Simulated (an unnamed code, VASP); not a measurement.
**Two plane-wave programs on InGa2N3**

File INCAR:

```
SYSTEM = InGa2N3
ALGO = Normal ; EDIFF = 1E-7
EDIFFG = -0.04 ; ENCUT = 600
GGA = PE ; IBRION = 2
ISIF = 3 ; ISMEAR = 0
LASPH = .True. ; LCHARG = .False.
LREAL = .False. ; LWAVE = .False.
NELM = 100 ; NSW = 90
PREC = Accurate ; SIGMA = 0.1
```

Contents of KPOINTS:

```
k-points
0
Gamma
  6 6 6
  0 0 0
```

Contents of POSCAR:

```
InGa2N3
1.0
    2.6410275900      1.5247979900      4.4554815800
   -2.6410275900      1.5247979900      4.4554815800
    0.0000000000     -3.0495959800      4.4554815800
In Ga N
1 2 3
Direct
    0.0000000000      0.0000000000      0.0000000000
    0.3415513300      0.3415513300      0.3415513300
    0.6584486700      0.6584486700      0.6584486700
    0.0000000000      0.0000000000      0.5000000000
    0.5000000000      0.0000000000      0.0000000000
    0.0000000000      0.5000000000      0.0000000000
```

Input for the unnamed code:

```yaml
crystal:
  lattice:
    - [2.64102759, 1.52479799, 4.45548158]
    - [-2.64102759, 1.52479799, 4.45548158]
    - [0.0, -3.04959598, 4.45548158]
  atoms:
    - { symbol: In, position: [0.0, 0.0, 0.0] }
    - { symbol: Ga, position: [0.34155133, 0.34155133, 0.34155133] }
    - { symbol: Ga, position: [0.65844867, 0.65844867, 0.65844867] }
    - { symbol: "N", position: [0.0, 0.0, 0.5] }
    - { symbol: "N", position: [0.5, 0.0, 0.0] }
    - { symbol: "N", position: [0.0, 0.5, 0.0] }
basis:
  ecutwfc: 420
kpoints:
  mp_grid: { grid: [6, 6, 6] }
hamiltonian:
  xc: pbe
scf:
  occupations: { method: gaussian, width: 0.1 }
  lower_state_search: "off"
output:
  forces: true
  stress: true
  eigenvalues: true
relax:
  adjacent_minimum: "off"
  f_tol: 0.04
  max_steps: 70
  cell: { stress_tol: 0.4 }
```

Alike in both runs: task relaxation of cell and atoms; functional PBE; k mesh 6 × 6 × 6; occupations gaussian, width 0.1 eV; no spin polarisation.

```csv
,VASP,unnamed code
version,VASP 6.6.1,unnamed code
potentials or method,"VASP PAW PBE potentials, release 64 (In_d, Ga_d, N), cutoff 600 eV","scalar-relativistic, plane waves, PAW"
valence electrons in the cell,54,54
```

```tsv
	VASP	unnamed code	unnamed code less VASP
gap on the k mesh at the Fermi level, each at its own relaxed structure (eV)	none	none	-
relaxed volume (Å³/atom)	13.58	16.25	+2.661
relaxed cell length with the largest relative difference (Å)	4.351	4.703	+0.3515
```

A gap of «none» marks a metal or a gap that the smearing closes. One of these differences is far larger than is usual between the two programs; its cause wasn't traced.

Noted on VASP's run: the volume moved by over 15 %.

Cost of the runs:

|  | unnamed code | VASP |
| --- | --- | --- |
| wall time | 82 s | not given |
| run on | 1 thread | 1 core |
| processor | Intel Xeon Platinum 8488C (Sapphire Rapids) | Intel Xeon 6975P-C (Granite Rapids) |
| launch command | `dft run input.yaml --threads 1 --pin off --max-ram 2560MiB --backend cpu --events-out ev --progress --plain --runs-dir out` | `mpirun -np 1 vasp_std > vasp.out` |

Each time is that of a single run on a shared host, so it is rough. The unnamed code's time covers its whole relaxation, of 15 steps. The unnamed code was a development build.
